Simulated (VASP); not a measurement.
# Y (Fm-3m) in VASP: further runs

The runs below take Y through single point, with PBEsol.

Program: VASP 6.6.1. These are calculated values, not measurements. Logs are shortened: lines on timing, memory, paths and dates and some standing lists are left out, and cuts for length are marked.

### 1 The cell of the first run

It takes space group Fm-3m (No. 225, cubic). Conventional cell: a = 4.828 Å, b = 4.828 Å, c = 4.828 Å, α = 90.00°, β = 90.00°, γ = 90.00°. Y (site symmetry m-3m) has 12 Y at 3.41 Å within 4.5 Å.

This isn't the form of Y at room conditions, which is hcp.

### 2 Single point, PBEsol (equal strain along all axes, cell held: -3.0 %)

Contents of INCAR:

```
SYSTEM = Y
PREC = Accurate ; ENCUT = 520
EDIFF = 1E-6 ; ISMEAR = 0
SIGMA = 0.1 ; LREAL = .False.
LASPH = .True. ; NELM = 60
ALGO = Fast ; ISIF = 2
LWAVE = .False. ; LCHARG = .False.
GGA = PS ; NBANDS = 18
```

Contents of KPOINTS:

```
regular mesh
0
Gamma
  14 14 10
  0 0 0
```

Contents of POSCAR:

```
Y
1.0
    2.4138181851      2.4138181851      0.0000000000
   -2.4138181851      2.4138181851      0.0000000000
    0.0000000000      0.0000000000      4.8276363701
Y
2
Direct
    0.0000000000      0.0000000000      0.0000000000
    0.5000000000      0.5000000000      0.5000000000
```

Potentials or basis: VASP PAW PBE potentials, release 64 (Y_sv).

Started as:

```
$ cat potpaw_PBE.64/Y_sv/POTCAR > POTCAR
$ mpirun -np 1 vasp_std > vasp.out
```

OUTCAR:

```text
SYSTEM = Y
   PREC = Accurate
   ENCUT = 520
   EDIFF = 1E-6
   ISMEAR = 0
   LREAL = .False.
   LASPH = .True.
   NELM = 60
   ISIF = 2
   GGA = PS

 ion  position               nearest neighbor table
   1  0.000  0.000  0.000-   2 3.41   2 3.41   2 3.41   2 3.41   2 3.41   2 3.41   2 3.41   2 3.41

   2  0.500  0.500  0.500-   1 3.41   1 3.41   1 3.41   1 3.41   1 3.41   1 3.41   1 3.41   1 3.41

  LATTYP: Found a simple tetragonal cell.
 ALAT       =     3.4136544145
 C/A-ratio  =     1.4142135623

  Lattice vectors:

 A1 = (   2.4138181851,   2.4138181851,   0.0000000000)
 A2 = (  -2.4138181851,   2.4138181851,   0.0000000000)
 A3 = (   0.0000000000,   0.0000000000,   4.8276363701)

Analysis of symmetry for initial positions (statically):
=====================================================================
 Subroutine PRICEL returns following result:

  LATTYP: Found a face centered cubic cell.
 ALAT       =     4.8276363701

  Lattice vectors:

 A1 = (   0.0000000000,  -2.4138181851,  -2.4138181850)
 A2 = (   2.4138181851,   0.0000000000,  -2.4138181850)
 A3 = (   2.4138181851,  -2.4138181851,   0.0000000000)

   2 primitive cells build up your supercell.

 Routine SETGRP: Setting up the symmetry group for a
 simple tetragonal supercell.

 Subroutine GETGRP returns: Found 16 space group operations
 (whereof 16 operations were pure point group operations)
 out of a pool of 16 trial point group operations.

The static configuration has the point symmetry D_4h.

Analysis of symmetry for dynamics (positions and initial velocities):
=====================================================================
 Subroutine PRICEL returns following result:

  LATTYP: Found a face centered cubic cell.
 ALAT       =     4.8276363701

  Lattice vectors:

 A1 = (   0.0000000000,  -2.4138181851,  -2.4138181850)
 A2 = (   2.4138181851,   0.0000000000,  -2.4138181850)
 A3 = (   2.4138181851,  -2.4138181851,   0.0000000000)

   2 primitive cells build up your supercell.

 Routine SETGRP: Setting up the symmetry group for a
 simple tetragonal supercell.

 Subroutine GETGRP returns: Found 16 space group operations
 (whereof 16 operations were pure point group operations)
 out of a pool of 16 trial point group operations.

The dynamic configuration has the point symmetry D_4h.

 Subroutine INISYM returns: Found 16 space group operations
 (whereof 16 operations are pure point group operations),
 and found     2 'primitive' translations

----------------------------------------------------------------------------------------

                                     Primitive cell

  volume of cell :      28.1283

  direct lattice vectors                    reciprocal lattice vectors
     0.000000000 -2.413818185 -2.413818185    -0.207140705 -0.207140705 -0.207140705
     2.413818185  0.000000000 -2.413818185     0.207140705  0.207140705 -0.207140705
     2.413818185 -2.413818185  0.000000000     0.207140705 -0.207140705  0.207140705

  length of vectors
     3.413654414  3.413654414  3.413654414     0.358778225  0.358778225  0.358778225

  position of ions in fractional coordinates (direct lattice)
     0.000000000  0.000000000  0.000000000

  ion indices of the primitive-cell ions
   primitive index   ion index
                 1           1

----------------------------------------------------------------------------------------

 KPOINTS: regular mesh

Automatic generation of k-mesh.
 Grid dimensions read from file:
 generate k-points for:   14   14   10

 Generating k-lattice:

  Cartesian coordinates                     Fractional coordinates (reciprocal lattice)
     0.014795765  0.014795765  0.000000000     0.071428571  0.000000000  0.000000000
    -0.014795765  0.014795765  0.000000000     0.000000000  0.071428571  0.000000000
     0.000000000  0.000000000  0.020714070     0.000000000  0.000000000  0.100000000

  Length of vectors
     0.020924371  0.020924371  0.020714070

  Shift w.r.t. Gamma in fractional coordinates (k-lattice)
     0.000000000  0.000000000  0.000000000

 Subroutine IBZKPT returns following result:
 ===========================================

 Found    216 irreducible k-points:

 Following reciprocal coordinates:
            Coordinates               Weight
  0.000000  0.000000  0.000000      1.000000
  0.071429  0.000000  0.000000      4.000000
  0.142857  0.000000  0.000000      4.000000
  0.214286  0.000000  0.000000      4.000000
  0.285714  0.000000  0.000000      4.000000
  0.357143  0.000000  0.000000      4.000000
[... 16 lines left out ...]
  0.285714  0.214286  0.000000      8.000000
  0.357143  0.214286  0.000000      8.000000
 [... further k-points ...]
   k-points           NKPTS =    216   k-points in BZ     NKDIM =    216   number of bands    NBANDS=     18
   number of dos      NEDOS =    301   number of ions     NIONS =      2
   total plane-waves  NPLWV =  28224
   dimension x,y,z NGX =    28 NGY =   28 NGZ =   36
   dimension x,y,z NGXF=    56 NGYF=   56 NGZF=   72
   ions per type =               2
   NGX,Y,Z   is equivalent  to a cutoff of  13.64, 13.64, 12.40 a.u.
   NGXF,Y,Z  is equivalent  to a cutoff of  27.27, 27.27, 24.79 a.u.
 SYSTEM =  Y
   PREC   = accura    normal or accurate (medium, high low for compatibility)
   ISTART =      0    job   : 0-new  1-cont  2-samecut
   ICHARG =      2    charge: 1-file 2-atom 10-const
   ISPIN  =      1    spin polarized calculation?
   LNONCOLLINEAR =      F non collinear calculations
   LSORBIT =      F    spin-orbit coupling
   LASPH  =      T    aspherical Exc in radial PAW
   ENCUT  =  520.0 eV  38.22 Ry    6.18 a.u.   6.35  6.35  8.98*2*pi/ulx,y,z
   NELM   =     60;   NELMIN=  2; NELMDL= -5     # of ELM steps
   EDIFF  = 0.1E-05   stopping-criterion for ELM
   LREAL  =      F    real-space projection
   EDIFFG = 0.1E-04   stopping-criterion for IOM
   NSW    =      0    number of steps for IOM
   IBRION =     -1    ionic relax: 0-MD 1-quasi-New 2-CG
   NFREE  =      0    steps in history (QN), initial steepest desc. (CG)
   ISIF   =      2    stress and relaxation
   ISYM   =      2    0-nonsym 1-usesym 2-fastsym
   POTIM  = 0.5000    time-step for ionic-motion
   TEBEG  =    0.0;   TEEND  =   0.0 temperature during run
   PSTRESS=    0.0 pullay stress
   NELECT =      22.0000    total number of electrons
   NUPDOWN=      -1.0000    fix difference up-down
   EMIN   =  10.00;   EMAX   =-10.00  energy-range for DOS
   EFERMI =   0.00;   METHOD = LEGACY
   ISMEAR =     0;   SIGMA  =   0.10  broadening in eV -4-tet -1-fermi 0-gaus
   EFERMI_NEDOS =   21; number of points for ismear=-14 and -15
   IALGO  =     68    algorithm
   IMIX   =      4    mixing-type and parameters
     AMIX     =   0.40;   BMIX     =  1.00
     AMIX_MAG =   1.60;   BMIX_MAG =  1.00
  volume/ion in A,a.u.               =      28.13       189.82
  Fermi-wavevector in a.u.,A,eV,Ry     =   1.197176  2.262334 19.500268  1.433229
  Thomas-Fermi vector in A             =   2.333097
   LORBIT       =      0    0 simple, 1 ext, 2 COOP (PROOUT), +10 PAW based schemes
   GGA     = PS    functional components
   LHFCALC =     F    Hartree Fock is set to
   AEXX    =    0.0000 exact exchange contribution
   IVDW    =     0    specifies the selected vdW correction
   LEPSILON=     F    determine dielectric tensor
   LRPA    =     F    only Hartree local field effects (RPA)
 non-spin polarized calculation
 RMM-DIIS sequential band-by-band and
 Gauss-broadening in eV      SIGMA  =   0.10
  energy-cutoff  :      520.00
  volume of cell :       56.26
 maximum number of plane-waves:      1538
 NGX is ok and might be reduce to    28

 number of electron      22.0000001 magnetization

 Free energy of the ion-electron system (eV)
  ---------------------------------------------------
  ext. energy  EPLUGINS =         0.00000000
  ---------------------------------------------------
  free energy    TOTEN  =       -13.54724349 eV

  energy without entropy =      -13.53487716  energy(sigma->0) =      -13.54106032

 E-fermi :   3.7106     XC(G=0): -10.1565

 val. band max:        3.7091624637   @ k =   0.4286   0.0714   0.0000
 cond. band min:       3.7106757506   @ k =   0.3571   0.2143   0.4000
 fundamental gap:      0.0015132869
 Fermi energy:         3.7105615550

 k-point     1 :       0.0000    0.0000    0.0000
  band No.  band energies     occupation
      1     -38.5446      2.00000
      2     -38.3814      2.00000
      3     -18.9740      2.00000
      4     -18.4412      2.00000
      5     -18.4412      2.00000
      6     -18.1182      2.00000
[... 10 lines left out ...]
     17       8.0393      0.00000
     18       9.8284      0.00000

 k-point     2 :       0.0714    0.0000    0.0000
  band No.  band energies     occupation
      1     -38.5406      2.00000
      2     -38.3814      2.00000
      3     -18.9613      2.00000
      4     -18.4628      2.00000
      5     -18.4351      2.00000
      6     -18.1490      2.00000
[... 10 lines left out ...]
     17       8.0274      0.00000
     18       9.4796      0.00000

 k-point     3 :       0.1429    0.0000    0.0000
  band No.  band energies     occupation
      1     -38.5289      2.00000
      2     -38.3817      2.00000
      3     -18.9242      2.00000
      4     -18.5221      2.00000
      5     -18.4174      2.00000
      6     -18.2350      2.00000
[... 10 lines left out ...]
     17       8.0234      0.00000
     18       8.7982      0.00000

 k-point     4 :       0.2143    0.0000    0.0000
  band No.  band energies     occupation
      1     -38.5111      2.00000
      2     -38.3831      2.00000
      3     -18.8652      2.00000
      4     -18.6046      2.00000
      5     -18.3897      2.00000
      6     -18.3587      2.00000
[... 10 lines left out ...]
     17       8.1075      0.00000
     18       8.1435      0.00000

 k-point     5 :       0.2857    0.0000    0.0000
  band No.  band energies     occupation
      1     -38.4891      2.00000
      2     -38.3868      2.00000
      3     -18.7881      2.00000
      4     -18.6903      2.00000
      5     -18.4970      2.00000
      6     -18.3546      2.00000
[... 10 lines left out ...]
     17       7.5111      0.00000
     18       8.5430      0.00000

 k-point     6 :       0.3571    0.0000    0.0000
  band No.  band energies     occupation
      1     -38.4654      2.00000
      2     -38.3941      2.00000
      3     -18.7589      2.00000
      4     -18.6981      2.00000
      5     -18.6260      2.00000
      6     -18.3231      2.00000
[... 10 lines left out ...]
     17       7.0464      0.00000
     18       8.7321      0.00000

 k-point     7 :       0.4286    0.0000    0.0000
  band No.  band energies     occupation
      1     -38.4423      2.00000
      2     -38.4057      2.00000
      3     -18.7935      2.00000
      4     -18.7259      2.00000
      5     -18.6009      2.00000
      6     -18.4083      2.00000
[... 10 lines left out ...]
     17       7.1793      0.00000
     18       8.2006      0.00000

 k-point     8 :       0.5000    0.0000    0.0000
  band No.  band energies     occupation
      1     -38.4220      2.00000
      2     -38.4220      2.00000
      3     -18.7835      2.00000
      4     -18.7835      2.00000
      5     -18.5024      2.00000
      6     -18.5024      2.00000
[... 10 lines left out ...]
     17       7.6749      0.00000
     18       7.6749      0.00000
[... 229 lines left out ...]
     17       7.1182      0.00000
     18       9.2560      0.00000

 k-point    20 :       0.4286    0.1429    0.0000
  band No.  band energies     occupation
      1     -38.4329      2.00000
      2     -38.3999      2.00000
      3     -18.8052      2.00000
      4     -18.7467      2.00000
      5     -18.5802      2.00000
      6     -18.4062      2.00000
[... 10 lines left out ...]
     17       7.5900      0.00000
     18       8.6640      0.00000

 k-point    21 :       0.5000    0.1429    0.0000
  band No.  band energies     occupation
      1     -38.4144      2.00000
      2     -38.4144      2.00000
      3     -18.7992      2.00000
      4     -18.7992      2.00000
      5     -18.4909      2.00000
      6     -18.4909      2.00000
[... 10 lines left out ...]
     17       8.1119      0.00000
     18       8.1119      0.00000

 k-point    22 :       0.2143    0.2143    0.0000
  band No.  band energies     occupation
      1     -38.4815      2.00000
      2     -38.3811      2.00000
      3     -18.7735      2.00000
      4     -18.6556      2.00000
      5     -18.4796      2.00000
      6     -18.4573      2.00000
[... 10 lines left out ...]
     17       6.8341      0.00000
     18       8.6368      0.00000

 k-point    23 :       0.2857    0.2143    0.0000
  band No.  band energies     occupation
      1     -38.4623      2.00000
      2     -38.3821      2.00000
      3     -18.7241      2.00000
      4     -18.7094      2.00000
      5     -18.5867      2.00000
      6     -18.4455      2.00000
[... 10 lines left out ...]
     17       7.0815      0.00000
     18       8.8651      0.00000

 k-point    24 :       0.3571    0.2143    0.0000
  band No.  band energies     occupation
      1     -38.4420      2.00000
      2     -38.3860      2.00000
      3     -18.7896      2.00000
      4     -18.6949      2.00000
      5     -18.6354      2.00000
      6     -18.4179      2.00000
[... 10 lines left out ...]
     17       7.5040      0.00000
     18       9.2952      0.00000

 [... further k-points ...]

------------------------ aborting loop because EDIFF is reached ----------------------------------------

  FORCE on cell =-STRESS in cart. coord.  units (eV):
  Direction    XX          YY          ZZ          XY          YZ          ZX
  --------------------------------------------------------------------------------------
  -------------------------------------------------------------------------------------
  Total        1.4891242      1.4891242      1.4793933      0.0000000     -0.0000000      0.0000000
  in kB       42.4099584     42.4099584     42.1328246      0.0000000     -0.0000000      0.0000000
  external PRESSURE =      42.3175804 kB  Pullay stress =       0.0000000 kB

 VOLUME and BASIS-vectors are now :
 -----------------------------------------------------------------------------
  energy-cutoff  :      520.00
  volume of cell :       56.26
      direct lattice vectors                 reciprocal lattice vectors
     2.413818185  2.413818185  0.000000000     0.207140705  0.207140705  0.000000000
    -2.413818185  2.413818185  0.000000000    -0.207140705  0.207140705  0.000000000
     0.000000000  0.000000000  4.827636370     0.000000000  0.000000000  0.207140705

 POSITION                                       TOTAL-FORCE (eV/Angst)
 -----------------------------------------------------------------------------------
      0.00000      0.00000      0.00000        -0.000000      0.000000      0.000000
      0.00000      2.41382      2.41382         0.000000     -0.000000     -0.000000
 -----------------------------------------------------------------------------------
    total drift:                               -0.000000      0.000000      0.000000

  FREE ENERGIE OF THE ION-ELECTRON SYSTEM (eV)
  ---------------------------------------------------
  free  energy   TOTEN  =       -13.5472434873 eV

  energy  without entropy=      -13.5348771590  energy(sigma->0) =      -13.54106032
```

It took 1.8 min on 1 thread of Intel Xeon 6975P-C (Granite Rapids), shared host; peak memory 0.33 GiB.

What came out:

```yaml
Free_energy: -13.5472 eV
Pressure: 4.2 GPa
Band_gap_on_the_k_mesh: zero (bands 11 and 12 overlap by 2.31 eV)
```

Levels at points of the mesh, in eV from the Fermi level:
```tsv
k point	band 9	band 10	band 11	band 12	band 13	band 14
(0.00, 0.00, 0.00)	-4.96	-2.11	-1.17	1.93	1.93	1.93
(0.50, 0.00, 0.00)	-1.46	-1.46	0.37	0.37	0.59	0.59
(0.50, 0.50, 0.00)	-2.11	-2.11	-1.17	-1.17	2.82	2.82
(0.00, 0.00, 0.50)	-2.93	-2.93	0.02	0.02	1.93	1.93
(0.50, 0.00, 0.50)	-2.18	-2.18	1.14	1.14	1.72	1.72
(0.50, 0.50, 0.50)	-0.94	-0.94	0.35	0.35	0.35	0.35
```

Caveat: the cell differs from its parent crystal (equal strain along all axes, cell held: -3.0 %); the cell stands under pressure; the PAW data sets were made with another functional, which shifts forces and pressure a little.

[end of part 1 of 3]
